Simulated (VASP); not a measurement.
Set up this calculation in VASP 6.6.1, as the native input.

- Task: single point
- Functional: PBE
- Potentials or basis: VASP PAW PBE potentials, release 64 (Al)
- Cutoff: 400 eV
- k mesh: 3 × 2 × 1
- Occupations: gaussian, width 0.05 eV
- Spin: no spin polarisation
- Dipole correction: no
- Further INCAR settings: ALGO = Normal; EDIFF = 1e-06; NBANDS = 44; NELMDL = -8

The structure of Al lies in POSCAR:

```
Al
1.0
    5.7275650000      0.0000000000      0.0000000000
    4.2956740000      7.4403250000      0.0000000000
    0.0000000000      0.0000000000     17.6765370000
Al
19
Direct
    0.1666667000      0.1111111000      0.0565722000
    0.6666667000      0.1111111000      0.0565722000
    0.1666667000      0.4444444000      0.0565722000
    0.6666667000      0.4444444000      0.0565722000
    0.1666667000      0.7777778000      0.0565722000
    0.6666667000      0.7777778000      0.0565722000
   -0.1691655338      0.2206552864      0.1903297316
    0.3301060555      0.2186913984      0.1924952751
   -0.1623729857      0.5540269657      0.1888773542
    0.3351985425      0.5544459848      0.1909540900
   -0.1700945743      0.8861547247      0.1927225507
    0.3305076810      0.8872015535      0.1918064862
   -0.0471808766      0.0200301045      0.3229075782
    0.4819900953     -0.0004879850      0.3307406675
    0.0070178759      0.3339515593      0.3276262130
    0.4930972732      0.3368136084      0.3268991626
    0.0281890958      0.6716530139      0.3345584386
    0.5445628123      0.6481225631      0.3217735798
    0.2803148081      0.8541545218      0.4381621174
```

These files were run (other wordings do the same):

INCAR

```
PREC     = Accurate       # precision mode
ENCUT    = 400            # plane-wave cutoff, eV
EDIFF    = 1E-6           # SCF threshold, eV
ISMEAR   = 0              # smearing method
SIGMA    = 0.05           # smearing width, eV
LREAL    = False          # projectors in reciprocal space
LASPH    = True           # aspherical terms in the spheres
NELM     = 120            # most SCF steps
ALGO     = Normal         # electronic algorithm
ISIF     = 2              # what is computed and relaxed
LWAVE    = False          # write WAVECAR
LCHARG   = False          # write CHGCAR
GGA      = PE             # functional
NBANDS   = 44             # bands
GGA_COMPAT= False        
NELMDL   = -8
```

KPOINTS

```
Automatic mesh
0
Gamma
  3 2 1
```

Potentials or basis: VASP PAW PBE potentials, release 64 (Al).

The run is started by

```sh
$ cat potpaw_PBE.64/Al/POTCAR > POTCAR
$ mpirun -np 1 vasp_std > vasp.out
```

It gave:

The largest force is 0.143 eV/Å and the band gap on the k mesh is zero (an odd number of electrons rules out a gap without spin polarisation).

Caveat: the k points lie up to 0.42 Å⁻¹ apart, too coarse for converged energies and pressures of a metal; there is no dipole correction, which matters where the two faces differ.

It took 2.9 min on 1 thread of Intel Xeon 8481C (shared host), peak memory 0.53 GiB.
